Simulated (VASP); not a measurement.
# CoGe3 (Pm-3m) in VASP: further runs

The runs below take CoGe3 through single point, relaxation of cell and atoms, with PBE, r2SCAN.

Everything below comes from runs of VASP 6.6.1. Logs are shortened: lines on timing, memory, paths and dates and some standing lists are left out, and cuts for length are marked.

### Step 1. The cell of the first run

Symmetry: Pm-3m, No. 221, cubic system. Conventional cell: a = 3.995 Å, b = 3.995 Å, c = 3.995 Å, α = 90.00°, β = 90.00°, γ = 90.00°. Ge (site symmetry 4/mmm) has 8 Ge at 2.82 Å and 4 Co at 2.82 Å within 3.7 Å. Within 3.7 Å of Co (site symmetry m-3m) lie 12 Ge at 2.82 Å.

### Step 2. Single point, PBE

Input file INCAR:

```
ALGO     = Normal         # electronic algorithm
EDIFF    = 1E-6           # SCF threshold, eV
ENCUT    = 520            # plane-wave cutoff, eV
GGA      = PE             # functional
ISIF     = 2              # what is computed and relaxed
ISMEAR   = 0              # smearing method
LASPH    = T              # aspherical terms in the spheres
LCHARG   = F              # write CHGCAR
LREAL    = F              # projectors in reciprocal space
LWAVE    = F              # write WAVECAR
NBANDS   = 34             # bands
NELM     = 60             # most SCF steps
PREC     = Accurate       # precision mode
SIGMA    = 0.1            # smearing width, eV
```

Input file KPOINTS:

```
k-points
0
Gamma
  6 6 6
```

Input file POSCAR:

```
CoGe3
1.0
    3.9945493910      0.0000000000      0.0000000000
    0.0000000000      3.9945493910      0.0000000000
    0.0000000000      0.0000000000      3.9945493910
Ge Co
3 1
Direct
    0.0000000000      0.5000000000      0.5000000000
    0.5000000000      0.0000000000      0.5000000000
    0.5000000000      0.5000000000      0.0000000000
    0.0000000000      0.0000000000      0.0000000000
```

Potentials or basis: VASP PAW PBE potentials, release 64 (Ge_d, Co).

Launch:

```console
$ cat potpaw_PBE.64/Ge_d/POTCAR potpaw_PBE.64/Co/POTCAR > POTCAR
$ mpirun -np 1 vasp_std > vasp.out
```

OUTCAR:

```text
EDIFF = 1E-6
   ENCUT = 520
   GGA = PE
   ISIF = 2
   ISMEAR = 0
   LASPH = T
   LREAL = F
   NELM = 60
   PREC = Accurate

 ion  position               nearest neighbor table
   1  0.000  0.500  0.500-   2 2.82   3 2.82   4 2.82   3 2.82   4 2.82   2 2.82   4 2.82   4 2.82
                             2 2.82   3 2.82   3 2.82   2 2.82
   2  0.500  0.000  0.500-   1 2.82   3 2.82   4 2.82   3 2.82   4 2.82   1 2.82   3 2.82   3 2.82
                             1 2.82   4 2.82   4 2.82   1 2.82
   3  0.500  0.500  0.000-   1 2.82   2 2.82   4 2.82   1 2.82   2 2.82   2 2.82   4 2.82   2 2.82
                             1 2.82   4 2.82   1 2.82   4 2.82
   4  0.000  0.000  0.000-   1 2.82   2 2.82   3 2.82   1 2.82   2 2.82   1 2.82   3 2.82   1 2.82
                             2 2.82   3 2.82   2 2.82   3 2.82

  LATTYP: Found a simple cubic cell.
 ALAT       =     3.9945493910

  Lattice vectors:

 A1 = (   3.9945493910,   0.0000000000,   0.0000000000)
 A2 = (   0.0000000000,   3.9945493910,   0.0000000000)
 A3 = (   0.0000000000,   0.0000000000,   3.9945493910)

Analysis of symmetry for initial positions (statically):
=====================================================================
 Subroutine PRICEL returns:
 Original cell was already a primitive cell.

 Routine SETGRP: Setting up the symmetry group for a
 simple cubic supercell.

 Subroutine GETGRP returns: Found 48 space group operations
 (whereof 48 operations were pure point group operations)
 out of a pool of 48 trial point group operations.

The static configuration has the point symmetry O_h .

Analysis of symmetry for dynamics (positions and initial velocities):
=====================================================================
 Subroutine PRICEL returns:
 Original cell was already a primitive cell.

 Routine SETGRP: Setting up the symmetry group for a
 simple cubic supercell.

 Subroutine GETGRP returns: Found 48 space group operations
 (whereof 48 operations were pure point group operations)
 out of a pool of 48 trial point group operations.

The dynamic configuration has the point symmetry O_h .

 Subroutine INISYM returns: Found 48 space group operations
 (whereof 48 operations are pure point group operations),
 and found     1 'primitive' translations

----------------------------------------------------------------------------------------

                                     Primitive cell

  volume of cell :      63.7387

  direct lattice vectors                    reciprocal lattice vectors
     3.994549391  0.000000000  0.000000000     0.250341128  0.000000000  0.000000000
     0.000000000  3.994549391  0.000000000     0.000000000  0.250341128  0.000000000
     0.000000000  0.000000000  3.994549391     0.000000000  0.000000000  0.250341128

  length of vectors
     3.994549391  3.994549391  3.994549391     0.250341128  0.250341128  0.250341128

  position of ions in fractional coordinates (direct lattice)
     0.000000000  0.500000000  0.500000000
     0.500000000  0.000000000  0.500000000
     0.500000000  0.500000000  0.000000000
     0.000000000  0.000000000  0.000000000

  ion indices of the primitive-cell ions
   primitive index   ion index
                 1           1
                 2           2
                 3           3
                 4           4

----------------------------------------------------------------------------------------

 KPOINTS: k-points

Automatic generation of k-mesh.
 Grid dimensions read from file:
 generate k-points for:    6    6    6

 Generating k-lattice:

  Cartesian coordinates                     Fractional coordinates (reciprocal lattice)
     0.041723521  0.000000000  0.000000000     0.166666667  0.000000000  0.000000000
     0.000000000  0.041723521  0.000000000     0.000000000  0.166666667  0.000000000
     0.000000000  0.000000000  0.041723521     0.000000000  0.000000000  0.166666667

  Length of vectors
     0.041723521  0.041723521  0.041723521

  Shift w.r.t. Gamma in fractional coordinates (k-lattice)
     0.000000000  0.000000000  0.000000000

 Subroutine IBZKPT returns following result:
 ===========================================

 Found     20 irreducible k-points:

 Following reciprocal coordinates:
            Coordinates               Weight
  0.000000  0.000000  0.000000      1.000000
  0.166667  0.000000  0.000000      6.000000
  0.333333  0.000000  0.000000      6.000000
  0.500000  0.000000  0.000000      3.000000
  0.166667  0.166667  0.000000     12.000000
  0.333333  0.166667  0.000000     24.000000
[... 12 lines left out ...]
  0.500000  0.500000  0.333333      6.000000
  0.500000  0.500000  0.500000      1.000000
   k-points           NKPTS =     20   k-points in BZ     NKDIM =     20   number of bands    NBANDS=     34
   number of dos      NEDOS =    301   number of ions     NIONS =      4
   total plane-waves  NPLWV =  27000
   dimension x,y,z NGX =    30 NGY =   30 NGZ =   30
   dimension x,y,z NGXF=    60 NGYF=   60 NGZF=   60
   ions per type =               3   1
   NGX,Y,Z   is equivalent  to a cutoff of  12.49, 12.49, 12.49 a.u.
   NGXF,Y,Z  is equivalent  to a cutoff of  24.97, 24.97, 24.97 a.u.
 SYSTEM =  unknown system
   PREC   = accura    normal or accurate (medium, high low for compatibility)
   ISTART =      0    job   : 0-new  1-cont  2-samecut
   ICHARG =      2    charge: 1-file 2-atom 10-const
   ISPIN  =      1    spin polarized calculation?
   LNONCOLLINEAR =      F non collinear calculations
   LSORBIT =      F    spin-orbit coupling
   LASPH  =      T    aspherical Exc in radial PAW
   ENCUT  =  520.0 eV  38.22 Ry    6.18 a.u.   7.43  7.43  7.43*2*pi/ulx,y,z
   NELM   =     60;   NELMIN=  2; NELMDL= -5     # of ELM steps
   EDIFF  = 0.1E-05   stopping-criterion for ELM
   LREAL  =      F    real-space projection
   EDIFFG = 0.1E-04   stopping-criterion for IOM
   NSW    =      0    number of steps for IOM
   IBRION =     -1    ionic relax: 0-MD 1-quasi-New 2-CG
   NFREE  =      0    steps in history (QN), initial steepest desc. (CG)
   ISIF   =      2    stress and relaxation
   ISYM   =      2    0-nonsym 1-usesym 2-fastsym
   POTIM  = 0.5000    time-step for ionic-motion
   TEBEG  =    0.0;   TEEND  =   0.0 temperature during run
   PSTRESS=    0.0 pullay stress
   NELECT =      51.0000    total number of electrons
   NUPDOWN=      -1.0000    fix difference up-down
   EMIN   =  10.00;   EMAX   =-10.00  energy-range for DOS
   EFERMI =   0.00;   METHOD = LEGACY
   ISMEAR =     0;   SIGMA  =   0.10  broadening in eV -4-tet -1-fermi 0-gaus
   EFERMI_NEDOS =   21; number of points for ismear=-14 and -15
   IALGO  =     38    algorithm
   IMIX   =      4    mixing-type and parameters
     AMIX     =   0.40;   BMIX     =  1.00
     AMIX_MAG =   1.60;   BMIX_MAG =  1.00
  volume/ion in A,a.u.               =      15.93       107.53
  Fermi-wavevector in a.u.,A,eV,Ry     =   1.519837  2.872076 31.428171  2.309905
  Thomas-Fermi vector in A             =   2.628769
   LORBIT       =      0    0 simple, 1 ext, 2 COOP (PROOUT), +10 PAW based schemes
   GGA     = PE    functional components
   LHFCALC =     F    Hartree Fock is set to
   AEXX    =    0.0000 exact exchange contribution
   IVDW    =     0    specifies the selected vdW correction
   LEPSILON=     F    determine dielectric tensor
   LRPA    =     F    only Hartree local field effects (RPA)
 non-spin polarized calculation
 Gauss-broadening in eV      SIGMA  =   0.10
  energy-cutoff  :      520.00
  volume of cell :       63.74
 maximum number of plane-waves:      1743
 NGX is ok and might be reduce to    30
   NGX = 15   NGY = 15   NGZ = 15

 number of electron      50.9999947 magnetization

 Free energy of the ion-electron system (eV)
  ---------------------------------------------------
  ext. energy  EPLUGINS =         0.00000000
  ---------------------------------------------------
  free energy    TOTEN  =       -18.92341609 eV

  energy without entropy =      -18.90880219  energy(sigma->0) =      -18.91610914

 E-fermi :   8.0350     XC(G=0): -11.9496

 val. band max:        7.9267323927   @ k =   0.1667   0.0000   0.0000
 cond. band min:       8.0401003250   @ k =   0.5000   0.5000   0.0000
 fundamental gap:      0.1133679323
 Fermi energy:         8.0350392527

 k-point     1 :       0.0000    0.0000    0.0000
  band No.  band energies     occupation
      1     -16.8456      2.00000
      2     -16.8456      2.00000
      3     -16.8456      2.00000
      4     -16.8454      2.00000
      5     -16.7367      2.00000
      6     -16.7367      2.00000
[... 26 lines left out ...]
     33      13.8710      0.00000
     34      16.8905      0.00000

 k-point     2 :       0.1667    0.0000    0.0000
  band No.  band energies     occupation
      1     -16.8437      2.00000
      2     -16.8351      2.00000
      3     -16.8310      2.00000
      4     -16.8310      2.00000
      5     -16.7353      2.00000
      6     -16.7280      2.00000
[... 26 lines left out ...]
     33      13.3050      0.00000
     34      17.0030      0.00000

 k-point     3 :       0.3333    0.0000    0.0000
  band No.  band energies     occupation
      1     -16.8398      2.00000
      2     -16.8097      2.00000
      3     -16.7906      2.00000
      4     -16.7906      2.00000
      5     -16.7326      2.00000
      6     -16.7114      2.00000
[... 26 lines left out ...]
     33      13.7712      0.00000
     34      17.2920      0.00000
[... 556 lines left out ...]
 k-point    19 :       0.5000    0.5000    0.3333
  band No.  band energies     occupation
      1     -16.7915      2.00000
      2     -16.7915      2.00000
      3     -16.7912      2.00000
      4     -16.7593      2.00000
      5     -16.7593      2.00000
      6     -16.7520      2.00000
[... 26 lines left out ...]
     33      16.7530      0.00000
     34      20.1557      0.00000

 k-point    20 :       0.5000    0.5000    0.5000
  band No.  band energies     occupation
      1     -16.7973      2.00000
      2     -16.7973      2.00000
      3     -16.7973      2.00000
      4     -16.7620      2.00000
      5     -16.7620      2.00000
      6     -16.7620      2.00000
[... 26 lines left out ...]
     33      16.7327      0.00000
     34      22.1020      0.00000

------------------------ aborting loop because EDIFF is reached ----------------------------------------

  FORCE on cell =-STRESS in cart. coord.  units (eV):
  Direction    XX          YY          ZZ          XY          YZ          ZX
  --------------------------------------------------------------------------------------
  -------------------------------------------------------------------------------------
  Total        0.1639067      0.1639067      0.1639067      0.0000000      0.0000000     -0.0000000
  in kB        4.1200627      4.1200627      4.1200627      0.0000000      0.0000000     -0.0000000
  external PRESSURE =       4.1200627 kB  Pullay stress =       0.0000000 kB

 VOLUME and BASIS-vectors are now :
 -----------------------------------------------------------------------------
  energy-cutoff  :      520.00
  volume of cell :       63.74
      direct lattice vectors                 reciprocal lattice vectors
     3.994549391  0.000000000  0.000000000     0.250341128  0.000000000  0.000000000
     0.000000000  3.994549391  0.000000000     0.000000000  0.250341128  0.000000000
     0.000000000  0.000000000  3.994549391     0.000000000  0.000000000  0.250341128

 POSITION                                       TOTAL-FORCE (eV/Angst)
 -----------------------------------------------------------------------------------
      0.00000      1.99727      1.99727         0.000000      0.000000      0.000000
      1.99727      0.00000      1.99727         0.000000      0.000000      0.000000
      1.99727      1.99727      0.00000         0.000000      0.000000      0.000000
      0.00000      0.00000      0.00000         0.000000      0.000000      0.000000
 -----------------------------------------------------------------------------------
    total drift:                                0.000000      0.000000     -0.000000

  FREE ENERGIE OF THE ION-ELECTRON SYSTEM (eV)
  ---------------------------------------------------
  free  energy   TOTEN  =       -18.9234160922 eV

  energy  without entropy=      -18.9088021945  energy(sigma->0) =      -18.91610914
```

Run time: 41 s. Hardware: 1 thread of Intel Xeon 6975P-C (Granite Rapids), shared host; peak memory 0.17 GiB.

Results:

```
Free energy            : -18.9234 eV
Pressure               : 0.4 GPa
Band gap on the k mesh : zero (an odd number of electrons rules out a gap without spin polarisation)
```

Caveat: the run has no spin polarisation.

### Step 3. Single point, PBE

Input file INCAR:

```
ALGO = Normal
EDIFF = 1E-7
ENCUT = 520
GGA = PE
ISIF = 2
ISMEAR = 0
LASPH = T
LCHARG = T
LELF = T
LREAL = F
LVHAR = T
LWAVE = F
NBANDS = 34
NELM = 80
PREC = Accurate
SIGMA = 0.1
```

Input file KPOINTS:

```
k-points
0
Gamma
  10 10 10
```

Input file POSCAR:

```
CoGe3
1.0
    3.9922210234      0.0000000000      0.0000000000
    0.0000000000      3.9922210234      0.0000000000
    0.0000000000      0.0000000000      3.9922210234
Ge Co
3 1
Direct
    0.0000000000      0.5000000000      0.5000000000
    0.5000000000      0.0000000000      0.5000000000
    0.5000000000      0.5000000000      0.0000000000
    0.0000000000      0.0000000000      0.0000000000
```

Potentials or basis: VASP PAW PBE potentials, release 64 (Ge_d, Co).

Launch:

```console
$ cat potpaw_PBE.64/Ge_d/POTCAR potpaw_PBE.64/Co/POTCAR > POTCAR
$ mpirun -np 1 vasp_std > vasp.out
```

Wall time 2 min (1 thread of Intel Xeon 6975P-C (Granite Rapids), shared host); peak memory 0.24 GiB.

The run converged. Its results:

| Property | Result |
| --- | --- |
| Free energy | -18.9345 eV |
| Pressure | 0.1 GPa |
| Band gap on the k mesh | zero (an odd number of electrons rules out a gap without spin polarisation) |

Levels at points of the mesh, in eV from the Fermi level:
| k point | band 22 | band 23 | band 24 | band 25 | band 26 | band 27 | band 28 | band 29 |
| --- | --- | --- | --- | --- | --- | --- | --- | --- |
| (0.00, 0.00, 0.00) | -0.92 | -0.92 | -0.92 | -0.19 | -0.19 | 0.51 | 3.49 | 3.49 |
| (0.50, 0.00, 0.00) | -0.88 | -0.84 | -0.47 | -0.47 | 0.41 | 0.41 | 0.68 | 0.74 |
| (0.50, 0.50, 0.00) | -0.98 | -0.68 | -0.68 | 0.00 | 0.43 | 1.25 | 1.25 | 2.41 |
| (0.50, 0.50, 0.50) | -4.92 | -0.71 | -0.60 | -0.60 | -0.18 | -0.18 | -0.18 | 8.33 |

Caveat: the run has no spin polarisation. Spin polarisation is off, so any magnetic state and its effect on volume and gap are missing.

[end of part 1 of 2]
